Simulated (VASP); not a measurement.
# Nb (Im-3m) in VASP: further runs, part 2 of 2

VASP 6.6.1. The steps go on from the part before.

## Step 3: Single point, PBE

This run uses another cell than the first one, of 18.20 Å³/atom, 1.073 times its volume.

INCAR

```
SYSTEM = Nb
PREC = Accurate
ENCUT = 500
EDIFF = 1E-6
ISMEAR = 0
SIGMA = 0.1
LREAL = .False.
LASPH = .True.
NELM = 120
ALGO = Normal
ISIF = 2
LWAVE = .False.
LCHARG = .False.
GGA = PE
NBANDS = 12
GGA_COMPAT = .False.
```

KPOINTS

```
Automatic mesh
0
Gamma
  8 8 8
  0 0 0
```

POSCAR

```
Nb
1.0
   -1.6570198772      1.6570198772      1.6570198772
    1.6570198772     -1.6570198772      1.6570198772
    1.6570198772      1.6570198772     -1.6570198772
Nb
1
Direct
    0.0000000000      0.0000000000      0.0000000000
```

Potentials or basis: VASP PAW PBE potentials, release 64 (Nb_sv).

The run is started by

```console
$ cat potpaw_PBE.64/Nb_sv/POTCAR > POTCAR
$ mpirun -np 1 vasp_std > vasp.out
```

OUTCAR:

```text
SYSTEM = Nb
   PREC = Accurate
   ENCUT = 500
   EDIFF = 1E-6
   ISMEAR = 0
   LREAL = .False.
   LASPH = .True.
   NELM = 120
   ISIF = 2
   GGA = PE

 ion  position               nearest neighbor table
   1  0.000  0.000  0.000-

  LATTYP: Found a body centered cubic cell.
 ALAT       =     3.3140397544

  Lattice vectors:

 A1 = (  -1.6570198772,   1.6570198772,   1.6570198772)
 A2 = (   1.6570198772,  -1.6570198772,   1.6570198772)
 A3 = (   1.6570198772,   1.6570198772,  -1.6570198772)

Analysis of symmetry for initial positions (statically):
=====================================================================
 Subroutine PRICEL returns:
 Original cell was already a primitive cell.

 Routine SETGRP: Setting up the symmetry group for a
 body centered cubic supercell.

 Subroutine GETGRP returns: Found 48 space group operations
 (whereof 48 operations were pure point group operations)
 out of a pool of 48 trial point group operations.

The static configuration has the point symmetry O_h .

Analysis of symmetry for dynamics (positions and initial velocities):
=====================================================================
 Subroutine PRICEL returns:
 Original cell was already a primitive cell.

 Routine SETGRP: Setting up the symmetry group for a
 body centered cubic supercell.

 Subroutine GETGRP returns: Found 48 space group operations
 (whereof 48 operations were pure point group operations)
 out of a pool of 48 trial point group operations.

The dynamic configuration has the point symmetry O_h .

 Subroutine INISYM returns: Found 48 space group operations
 (whereof 48 operations are pure point group operations),
 and found     1 'primitive' translations

----------------------------------------------------------------------------------------

                                     Primitive cell

  volume of cell :      18.1988

  direct lattice vectors                    reciprocal lattice vectors
    -1.657019877  1.657019877  1.657019877     0.000000000  0.301746531  0.301746531
     1.657019877 -1.657019877  1.657019877     0.301746531  0.000000000  0.301746531
     1.657019877  1.657019877 -1.657019877     0.301746531  0.301746531  0.000000000

  length of vectors
     2.870042616  2.870042616  2.870042616     0.426734037  0.426734037  0.426734037

  position of ions in fractional coordinates (direct lattice)
     0.000000000  0.000000000  0.000000000

  ion indices of the primitive-cell ions
   primitive index   ion index
                 1           1

----------------------------------------------------------------------------------------

 KPOINTS: Automatic mesh

Automatic generation of k-mesh.
 Grid dimensions read from file:
 generate k-points for:    8    8    8

 Generating k-lattice:

  Cartesian coordinates                     Fractional coordinates (reciprocal lattice)
     0.000000000  0.037718316  0.037718316     0.125000000  0.000000000  0.000000000
     0.037718316  0.000000000  0.037718316     0.000000000  0.125000000  0.000000000
     0.037718316  0.037718316  0.000000000     0.000000000  0.000000000  0.125000000

  Length of vectors
     0.053341755  0.053341755  0.053341755

  Shift w.r.t. Gamma in fractional coordinates (k-lattice)
     0.000000000  0.000000000  0.000000000

 Subroutine IBZKPT returns following result:
 ===========================================

 Found     29 irreducible k-points:

 Following reciprocal coordinates:
            Coordinates               Weight
  0.000000  0.000000  0.000000      1.000000
  0.125000  0.000000  0.000000     12.000000
  0.250000  0.000000  0.000000     12.000000
  0.375000  0.000000  0.000000     12.000000
  0.500000  0.000000  0.000000      6.000000
  0.125000  0.125000  0.000000     24.000000
[... 16 lines left out ...]
 -0.250000  0.250000  0.250000      6.000000
 -0.375000  0.375000  0.250000     24.000000
 [... further k-points ...]
   k-points           NKPTS =     29   k-points in BZ     NKDIM =     29   number of bands    NBANDS=     12
   number of dos      NEDOS =    301   number of ions     NIONS =      1
   total plane-waves  NPLWV =  13824
   dimension x,y,z NGX =    24 NGY =   24 NGZ =   24
   dimension x,y,z NGXF=    48 NGYF=   48 NGZF=   48
   ions per type =               1
   NGX,Y,Z   is equivalent  to a cutoff of  13.90, 13.90, 13.90 a.u.
   NGXF,Y,Z  is equivalent  to a cutoff of  27.80, 27.80, 27.80 a.u.
 SYSTEM =  Nb
   PREC   = accura    normal or accurate (medium, high low for compatibility)
   ISTART =      0    job   : 0-new  1-cont  2-samecut
   ICHARG =      2    charge: 1-file 2-atom 10-const
   ISPIN  =      1    spin polarized calculation?
   LNONCOLLINEAR =      F non collinear calculations
   LSORBIT =      F    spin-orbit coupling
   LASPH  =      T    aspherical Exc in radial PAW
   ENCUT  =  500.0 eV  36.75 Ry    6.06 a.u.   5.23  5.23  5.23*2*pi/ulx,y,z
   NELM   =    120;   NELMIN=  2; NELMDL= -5     # of ELM steps
   EDIFF  = 0.1E-05   stopping-criterion for ELM
   LREAL  =      F    real-space projection
   EDIFFG = 0.1E-04   stopping-criterion for IOM
   NSW    =      0    number of steps for IOM
   IBRION =     -1    ionic relax: 0-MD 1-quasi-New 2-CG
   NFREE  =      0    steps in history (QN), initial steepest desc. (CG)
   ISIF   =      2    stress and relaxation
   ISYM   =      2    0-nonsym 1-usesym 2-fastsym
   POTIM  = 0.5000    time-step for ionic-motion
   TEBEG  =    0.0;   TEEND  =   0.0 temperature during run
   PSTRESS=    0.0 pullay stress
   NELECT =      13.0000    total number of electrons
   NUPDOWN=      -1.0000    fix difference up-down
   EMIN   =  10.00;   EMAX   =-10.00  energy-range for DOS
   EFERMI =   0.00;   METHOD = LEGACY
   ISMEAR =     0;   SIGMA  =   0.10  broadening in eV -4-tet -1-fermi 0-gaus
   EFERMI_NEDOS =   21; number of points for ismear=-14 and -15
   IALGO  =     38    algorithm
   IMIX   =      4    mixing-type and parameters
     AMIX     =   0.40;   BMIX     =  1.00
     AMIX_MAG =   1.60;   BMIX_MAG =  1.00
  volume/ion in A,a.u.               =      18.20       122.81
  Fermi-wavevector in a.u.,A,eV,Ry     =   1.463440  2.765500 29.139005  2.141656
  Thomas-Fermi vector in A             =   2.579535
   LORBIT       =      0    0 simple, 1 ext, 2 COOP (PROOUT), +10 PAW based schemes
   GGA     = PE    functional components
   LHFCALC =     F    Hartree Fock is set to
   AEXX    =    0.0000 exact exchange contribution
   IVDW    =     0    specifies the selected vdW correction
   LEPSILON=     F    determine dielectric tensor
   LRPA    =     F    only Hartree local field effects (RPA)
 non-spin polarized calculation
 Gauss-broadening in eV      SIGMA  =   0.10
  energy-cutoff  :      500.00
  volume of cell :       18.20
 maximum number of plane-waves:       476
 NGX is ok and might be reduce to    24
   NGX = 11   NGY = 11   NGZ = 11

 number of electron      12.9999999 magnetization

 Free energy of the ion-electron system (eV)
  ---------------------------------------------------
  ext. energy  EPLUGINS =         0.00000000
  ---------------------------------------------------
  free energy    TOTEN  =       -10.24564617 eV

  energy without entropy =      -10.23900180  energy(sigma->0) =      -10.24232399

 E-fermi :  10.8950     XC(G=0): -12.4508

 val. band max:       10.8309001127   @ k =  -0.2500   0.2500   0.1250
 cond. band min:      10.9239789318   @ k =   0.2500   0.0000   0.0000
 fundamental gap:      0.0930788192
 Fermi energy:        10.8950175111

 k-point     1 :       0.0000    0.0000    0.0000
  band No.  band energies     occupation
      1     -43.3760      2.00000
      2     -18.6930      2.00000
      3     -18.6930      2.00000
      4     -18.6930      2.00000
      5       5.1066      2.00000
      6      11.3884      0.00000
      7      11.3884      0.00000
      8      11.3884      0.00000
      9      14.2643      0.00000
     10      14.2643      0.00000
     11      25.2262      0.00000
     12      25.2262      0.00000
[... 331 lines left out ...]
 k-point    24 :      -0.3750    0.3750    0.2500
  band No.  band energies     occupation
      1     -43.0890      2.00000
      2     -19.6661      2.00000
      3     -19.2911      2.00000
      4     -19.1743      2.00000
      5       8.6800      2.00000
      6       9.1889      2.00000
      7      11.9770      0.00000
      8      12.7208      0.00000
      9      15.4353      0.00000
     10      16.7706      0.00000
     11      24.6746      0.00000
     12      26.5139      0.00000

 [... further k-points ...]

------------------------ aborting loop because EDIFF is reached ----------------------------------------

  FORCE on cell =-STRESS in cart. coord.  units (eV):
  Direction    XX          YY          ZZ          XY          YZ          ZX
  --------------------------------------------------------------------------------------
  -------------------------------------------------------------------------------------
  Total       -0.0637017     -0.0637017     -0.0637017      0.0000000      0.0000000      0.0000000
  in kB       -5.6081360     -5.6081360     -5.6081360      0.0000000      0.0000000      0.0000000
  external PRESSURE =      -5.6081360 kB  Pullay stress =       0.0000000 kB

 VOLUME and BASIS-vectors are now :
 -----------------------------------------------------------------------------
  energy-cutoff  :      500.00
  volume of cell :       18.20
      direct lattice vectors                 reciprocal lattice vectors
    -1.657019877  1.657019877  1.657019877     0.000000000  0.301746531  0.301746531
     1.657019877 -1.657019877  1.657019877     0.301746531  0.000000000  0.301746531
     1.657019877  1.657019877 -1.657019877     0.301746531  0.301746531  0.000000000

 POSITION                                       TOTAL-FORCE (eV/Angst)
 -----------------------------------------------------------------------------------
      0.00000      0.00000      0.00000        -0.000000      0.000000     -0.000000
 -----------------------------------------------------------------------------------
    total drift:                                0.000000      0.000000     -0.000000

  FREE ENERGIE OF THE ION-ELECTRON SYSTEM (eV)
  ---------------------------------------------------
  free  energy   TOTEN  =       -10.2456461701 eV

  energy  without entropy=      -10.2390018019  energy(sigma->0) =      -10.24232399
```

OSZICAR:

```text
N       E                     dE             d eps       ncg     rms          rms(c)
DAV:   1     0.112245070314E+03    0.11225E+03   -0.71340E+03   712   0.106E+03
DAV:   2    -0.592162335760E+01   -0.11817E+03   -0.11381E+03   784   0.379E+02
DAV:   3    -0.103914707604E+02   -0.44698E+01   -0.42410E+01  1016   0.637E+01
DAV:   4    -0.106799171655E+02   -0.28845E+00   -0.28717E+00   972   0.146E+01
DAV:   5    -0.106857711090E+02   -0.58539E-02   -0.58504E-02  1016   0.193E+00    0.705E+00
DAV:   6    -0.102899774299E+02    0.39579E+00   -0.59584E-01  1100   0.978E+00    0.247E+00
DAV:   7    -0.102404065639E+02    0.49571E-01   -0.19592E-01  1148   0.555E+00    0.992E-01
DAV:   8    -0.102455866983E+02   -0.51801E-02   -0.12447E-02   816   0.146E+00    0.630E-02
DAV:   9    -0.102456347287E+02   -0.48030E-04   -0.10806E-03  1176   0.351E-01    0.406E-02
DAV:  10    -0.102456523238E+02   -0.17595E-04   -0.24275E-05   848   0.660E-02    0.122E-02
DAV:  11    -0.102456462871E+02    0.60367E-05   -0.44956E-06   912   0.344E-02    0.195E-03
DAV:  12    -0.102456461701E+02    0.11694E-06   -0.10789E-07   500   0.436E-03
   1 F= -.10245646E+02 E0= -.10242324E+02  d E =-.664437E-02
```

stdout:

```text
POSCAR found type information on POSCAR Nb
 POSCAR found :  1 types and       1 ions
 scaLAPACK will be used
 LDA part: xc-table for (Slater+PW92), standard interpolation
 POSCAR, INCAR and KPOINTS ok, starting setup
 FFT: planning ... GRIDC
 FFT: planning ... GRID_SOFT
 FFT: planning ... GRID
 WAVECAR not read
 entering main loop
```

Run time: 5.7 s. Hardware: 1 thread of Intel Xeon 6975P-C, shared host; peak memory 0.14 GiB.

Results:

```
Free energy : -10.2456 eV
Pressure    : -0.6 GPa
```
